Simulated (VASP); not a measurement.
# Cr (Pm-3m) in VASP: notebook

The runs below take Cr through single point, with PBE.

Program: VASP 6.6.1. These are calculated values, not measurements. Logs are shortened: lines on timing, memory, paths and dates and some standing lists are left out, and cuts for length are marked.

### 1 The cell of the first run

It takes space group Pm-3m (No. 221, cubic). The conventional cell has a = 2.370 Å, b = 2.370 Å, c = 2.370 Å, α = 90.00°, β = 90.00°, γ = 90.00°. Within 3.1 Å of Cr (site symmetry m-3m) lie 6 Cr at 2.37 Å.

### 2 Single point, PBE

The input, INCAR:

```
  PREC = Accurate
  ENCUT = 500
  EDIFF = 1E-6
  ISMEAR = -1
  SIGMA = 0.06122561905347299
  LREAL = F
  LASPH = T
  NELM = 120
  ALGO = Normal
  ISIF = 2
  LWAVE = F
  LCHARG = F
  GGA = PE
  NBANDS = 12
  GGA_COMPAT = F
```

The input, KPOINTS:

```
Automatic mesh
0
Gamma
  46 46 46
```

The input, POSCAR:

```
Cr
1.0
    2.3700129015      0.0000000000      0.0000000000
    0.0000000000      2.3700129015      0.0000000000
    0.0000000000      0.0000000000      2.3700129015
Cr
1
Direct
    0.0000000000      0.0000000000      0.0000000000
```

Potentials or basis: VASP PAW PBE potentials, release 64 (Cr_pv).

The run is started by

```console
$ cat potpaw_PBE.64/Cr_pv/POTCAR > POTCAR
$ mpirun -np 1 vasp_std > vasp.out
```

OUTCAR:

```text
PREC = Accurate
   ENCUT = 500
   EDIFF = 1E-6
   ISMEAR = -1
   LREAL = F
   LASPH = T
   NELM = 120
   ISIF = 2
   GGA = PE

 ion  position               nearest neighbor table
   1  0.000  0.000  0.000-

  LATTYP: Found a simple cubic cell.
 ALAT       =     2.3700129015

  Lattice vectors:

 A1 = (   2.3700129015,   0.0000000000,   0.0000000000)
 A2 = (   0.0000000000,   2.3700129015,   0.0000000000)
 A3 = (   0.0000000000,   0.0000000000,   2.3700129015)

Analysis of symmetry for initial positions (statically):
=====================================================================
 Subroutine PRICEL returns:
 Original cell was already a primitive cell.

 Routine SETGRP: Setting up the symmetry group for a
 simple cubic supercell.

 Subroutine GETGRP returns: Found 48 space group operations
[... 9 lines left out ...]

 Routine SETGRP: Setting up the symmetry group for a
 simple cubic supercell.

 Subroutine GETGRP returns: Found 48 space group operations
[... 11 lines left out ...]
                                     Primitive cell

  volume of cell :      13.3123

  direct lattice vectors                    reciprocal lattice vectors
     2.370012901  0.000000000  0.000000000     0.421938631  0.000000000  0.000000000
     0.000000000  2.370012901  0.000000000     0.000000000  0.421938631  0.000000000
     0.000000000  0.000000000  2.370012901     0.000000000  0.000000000  0.421938631

  length of vectors
     2.370012901  2.370012901  2.370012901     0.421938631  0.421938631  0.421938631

  position of ions in fractional coordinates (direct lattice)
     0.000000000  0.000000000  0.000000000

  ion indices of the primitive-cell ions
   primitive index   ion index
                 1           1

----------------------------------------------------------------------------------------

 KPOINTS: Automatic mesh

Automatic generation of k-mesh.
 Grid dimensions read from file:
 generate k-points for:   46   46   46

 Generating k-lattice:

  Cartesian coordinates                     Fractional coordinates (reciprocal lattice)
     0.009172579  0.000000000  0.000000000     0.021739130  0.000000000  0.000000000
     0.000000000  0.009172579  0.000000000     0.000000000  0.021739130  0.000000000
     0.000000000  0.000000000  0.009172579     0.000000000  0.000000000  0.021739130

  Length of vectors
     0.009172579  0.009172579  0.009172579

  Shift w.r.t. Gamma in fractional coordinates (k-lattice)
     0.000000000  0.000000000  0.000000000

 Subroutine IBZKPT returns following result:
 ===========================================

 Found   2600 irreducible k-points:

 Following reciprocal coordinates:
            Coordinates               Weight
  0.000000  0.000000  0.000000      1.000000
  0.021739  0.000000  0.000000      6.000000
  0.043478  0.000000  0.000000      6.000000
  0.065217  0.000000  0.000000      6.000000
  0.086957  0.000000  0.000000      6.000000
  0.108696  0.000000  0.000000      6.000000
[... 16 lines left out ...]
  0.478261  0.000000  0.000000      6.000000
  0.500000  0.000000  0.000000      3.000000
 [... further k-points ...]
   k-points           NKPTS =   2600   k-points in BZ     NKDIM =   2600   number of bands    NBANDS=     12
   number of dos      NEDOS =    301   number of ions     NIONS =      1
   total plane-waves  NPLWV =   5832
   dimension x,y,z NGX =    18 NGY =   18 NGZ =   18
   dimension x,y,z NGXF=    36 NGYF=   36 NGZF=   36
   ions per type =               1
   NGX,Y,Z   is equivalent  to a cutoff of  12.63, 12.63, 12.63 a.u.
   NGXF,Y,Z  is equivalent  to a cutoff of  25.25, 25.25, 25.25 a.u.
 SYSTEM =  unknown system
   PREC   = accura    normal or accurate (medium, high low for compatibility)
   ISTART =      0    job   : 0-new  1-cont  2-samecut
   ICHARG =      2    charge: 1-file 2-atom 10-const
   ISPIN  =      1    spin polarized calculation?
   LNONCOLLINEAR =      F non collinear calculations
   LSORBIT =      F    spin-orbit coupling
   LASPH  =      T    aspherical Exc in radial PAW
   ENCUT  =  500.0 eV  36.75 Ry    6.06 a.u.   4.32  4.32  4.32*2*pi/ulx,y,z
   NELM   =    120;   NELMIN=  2; NELMDL= -5     # of ELM steps
   EDIFF  = 0.1E-05   stopping-criterion for ELM
   LREAL  =      F    real-space projection
   EDIFFG = 0.1E-04   stopping-criterion for IOM
   NSW    =      0    number of steps for IOM
   IBRION =     -1    ionic relax: 0-MD 1-quasi-New 2-CG
   NFREE  =      0    steps in history (QN), initial steepest desc. (CG)
   ISIF   =      2    stress and relaxation
   ISYM   =      2    0-nonsym 1-usesym 2-fastsym
   POTIM  = 0.5000    time-step for ionic-motion
   TEBEG  =    0.0;   TEEND  =   0.0 temperature during run
   PSTRESS=    0.0 pullay stress
   NELECT =      12.0000    total number of electrons
   NUPDOWN=      -1.0000    fix difference up-down
   EMIN   =  10.00;   EMAX   =-10.00  energy-range for DOS
   EFERMI =   0.00;   METHOD = LEGACY
   ISMEAR =    -1;   SIGMA  =   0.06  broadening in eV -4-tet -1-fermi 0-gaus
   EFERMI_NEDOS =   21; number of points for ismear=-14 and -15
   IALGO  =     38    algorithm
   IMIX   =      4    mixing-type and parameters
     AMIX     =   0.40;   BMIX     =  1.00
     AMIX_MAG =   1.60;   BMIX_MAG =  1.00
  volume/ion in A,a.u.               =      13.31        89.84
  Fermi-wavevector in a.u.,A,eV,Ry     =   1.581434  2.988478 34.027287  2.500935
  Thomas-Fermi vector in A             =   2.681510
   LORBIT       =      0    0 simple, 1 ext, 2 COOP (PROOUT), +10 PAW based schemes
   GGA     = PE    functional components
   LHFCALC =     F    Hartree Fock is set to
   AEXX    =    0.0000 exact exchange contribution
   IVDW    =     0    specifies the selected vdW correction
   LEPSILON=     F    determine dielectric tensor
   LRPA    =     F    only Hartree local field effects (RPA)
 non-spin polarized calculation
  energy-cutoff  :      500.00
  volume of cell :       13.31
 maximum number of plane-waves:       356
 NGX is ok and might be reduce to    18
   NGX =  9   NGY =  9   NGZ =  9

 number of electron      12.0000023 magnetization

 Free energy of the ion-electron system (eV)
  ---------------------------------------------------
  ext. energy  EPLUGINS =         0.00000000
  ---------------------------------------------------
  free energy    TOTEN  =        -8.49603919 eV

  energy without entropy =       -8.47792469  energy(sigma->0) =       -8.48698194

 E-fermi :   9.1628     XC(G=0): -12.7404

 val. band max:        9.1606671553   @ k =   0.5000   0.1304   0.1087
 cond. band min:       9.1634001541   @ k =   0.3696   0.1739   0.1522
 fundamental gap:      0.0027329987
 Fermi energy:         9.1627662610

 k-point     1 :       0.0000    0.0000    0.0000
  band No.  band energies     occupation
      1     -33.4182      2.00000
      2     -33.4182      2.00000
      3     -33.4182      2.00000
      4       1.9531      2.00000
      5       6.1411      2.00000
      6       6.1411      2.00000
      7      11.4915      0.00000
      8      11.4915      0.00000
      9      11.4915      0.00000
     10      16.6531      0.00000
     11      28.2661      0.00000
     12      28.2661      0.00000

 k-point     2 :       0.0217    0.0000    0.0000
  band No.  band energies     occupation
      1     -33.4227      2.00000
      2     -33.4179      2.00000
      3     -33.4179      2.00000
      4       1.9678      2.00000
      5       6.1443      2.00000
      6       6.1514      2.00000
      7      11.4815      0.00000
      8      11.4815      0.00000
      9      11.4923      0.00000
     10      16.6531      0.00000
     11      28.0984      0.00000
     12      28.2884      0.00000

 k-point     3 :       0.0435    0.0000    0.0000
  band No.  band energies     occupation
      1     -33.4359      2.00000
      2     -33.4167      2.00000
      3     -33.4167      2.00000
      4       2.0119      2.00000
      5       6.1536      2.00000
      6       6.1822      2.00000
      7      11.4518      0.00000
      8      11.4518      0.00000
      9      11.4945      0.00000
     10      16.6531      0.00000
     11      27.6509      0.00000
     12      28.3551      0.00000

 k-point     4 :       0.0652    0.0000    0.0000
  band No.  band energies     occupation
      1     -33.4577      2.00000
      2     -33.4149      2.00000
      3     -33.4149      2.00000
      4       2.0848      2.00000
      5       6.1690      2.00000
      6       6.2332      2.00000
      7      11.4032      0.00000
      8      11.4032      0.00000
      9      11.4983      0.00000
     10      16.6531      0.00000
     11      27.0281      0.00000
     12      28.4653      0.00000

 k-point     5 :       0.0870    0.0000    0.0000
  band No.  band energies     occupation
      1     -33.4874      2.00000
      2     -33.4124      2.00000
      3     -33.4124      2.00000
      4       2.1858      2.00000
      5       6.1903      2.00000
      6       6.3037      2.00000
      7      11.3372      0.00000
      8      11.3372      0.00000
      9      11.5034      0.00000
     10      16.6530      0.00000
     11      26.3110      0.00000
     12      28.6177      0.00000
[... 228 lines left out ...]
      1     -34.2972      2.00000
      2     -33.3404      2.00000
      3     -33.3404      2.00000
      4       5.8551      2.00000
      5       6.8306      2.00000
      6       8.4052      1.99999
      7       9.7167      0.00024
      8       9.7167      0.00024
      9      11.6503      0.00000
     10      16.4077      0.00000
     11      16.6839      0.00000
     12      30.0011      0.00000

 k-point    22 :       0.4565    0.0000    0.0000
  band No.  band energies     occupation
      1     -34.3174      2.00000
      2     -33.3385      2.00000
      3     -33.3385      2.00000
      4       6.0019      2.00000
      5       6.8483      2.00000
      6       8.4438      1.99998
      7       9.6798      0.00043
      8       9.6798      0.00043
      9      11.6541      0.00000
     10      16.2177      0.00000
     11      16.6709      0.00000
     12      29.9295      0.00000

 k-point    23 :       0.4783    0.0000    0.0000
  band No.  band energies     occupation
      1     -34.3296      2.00000
      2     -33.3374      2.00000
      3     -33.3374      2.00000
      4       6.0948      2.00000
      5       6.8591      2.00000
      6       8.4649      1.99998
      7       9.6574      0.00062
      8       9.6574      0.00062
      9      11.6565      0.00000
     10      16.0978      0.00000
     11      16.6673      0.00000
     12      29.8859      0.00000

 k-point    24 :       0.5000    0.0000    0.0000
  band No.  band energies     occupation
      1     -34.3337      2.00000
      2     -33.3370      2.00000
      3     -33.3370      2.00000
      4       6.1267      2.00000
      5       6.8627      2.00000
      6       8.4715      1.99998
      7       9.6499      0.00070
      8       9.6499      0.00070
      9      11.6573      0.00000
     10      16.0572      0.00000
     11      16.6665      0.00000
     12      29.8714      0.00000

 [... further k-points ...]

------------------------ aborting loop because EDIFF is reached ----------------------------------------

  FORCE on cell =-STRESS in cart. coord.  units (eV):
  Direction    XX          YY          ZZ          XY          YZ          ZX
  --------------------------------------------------------------------------------------
  -------------------------------------------------------------------------------------
  Total       -0.5873336     -0.5873336     -0.5873336      0.0000000     -0.0000000      0.0000000
  in kB      -70.6876093    -70.6876093    -70.6876093      0.0000000     -0.0000000      0.0000000
  external PRESSURE =     -70.6876093 kB  Pullay stress =       0.0000000 kB

 VOLUME and BASIS-vectors are now :
 -----------------------------------------------------------------------------
  energy-cutoff  :      500.00
  volume of cell :       13.31
      direct lattice vectors                 reciprocal lattice vectors
     2.370012901  0.000000000  0.000000000     0.421938631  0.000000000  0.000000000
     0.000000000  2.370012901  0.000000000     0.000000000  0.421938631  0.000000000
     0.000000000  0.000000000  2.370012901     0.000000000  0.000000000  0.421938631

 POSITION                                       TOTAL-FORCE (eV/Angst)
 -----------------------------------------------------------------------------------
      0.00000      0.00000      0.00000         0.000000      0.000000      0.000000
 -----------------------------------------------------------------------------------
    total drift:                               -0.000000      0.000000      0.000000

  FREE ENERGIE OF THE ION-ELECTRON SYSTEM (eV)
  ---------------------------------------------------
  free  energy   TOTEN  =        -8.4960391900 eV

  energy  without entropy=       -8.4779246852  energy(sigma->0) =       -8.48698194
```

Wall time 2.6 min (1 thread of Intel Xeon Platinum 8488C (Sapphire Rapids), shared host); peak memory 0.46 GiB.

Results:

| Property | Result |
| --- | --- |
| Free energy | -8.4960 eV |
| Pressure | -7.1 GPa |
| Band gap on the k mesh | zero (band 6 reaches 10.18 eV, above the bottom of band 7 at 8.45 eV) |

Levels at points of the mesh, in eV from the Fermi level:
```tsv
k point	band 2	band 3	band 4	band 5	band 6	band 7	band 8	band 9	band 10	band 11
(0.00, 0.00, 0.00)	-42.58	-42.58	-7.21	-3.02	-3.02	2.33	2.33	2.33	7.49	19.10
(0.50, 0.00, 0.00)	-42.50	-42.50	-3.04	-2.30	-0.69	0.49	0.49	2.49	6.89	7.50
(0.50, 0.50, 0.00)	-43.36	-42.42	-4.29	-1.63	0.88	0.88	3.52	5.95	5.95	7.49
(0.50, 0.50, 0.50)	-43.24	-43.24	-2.76	-2.76	-2.76	3.62	3.62	7.49	11.10	13.50
```

Caveat: the run has no spin polarisation.

[end of part 1 of 2]
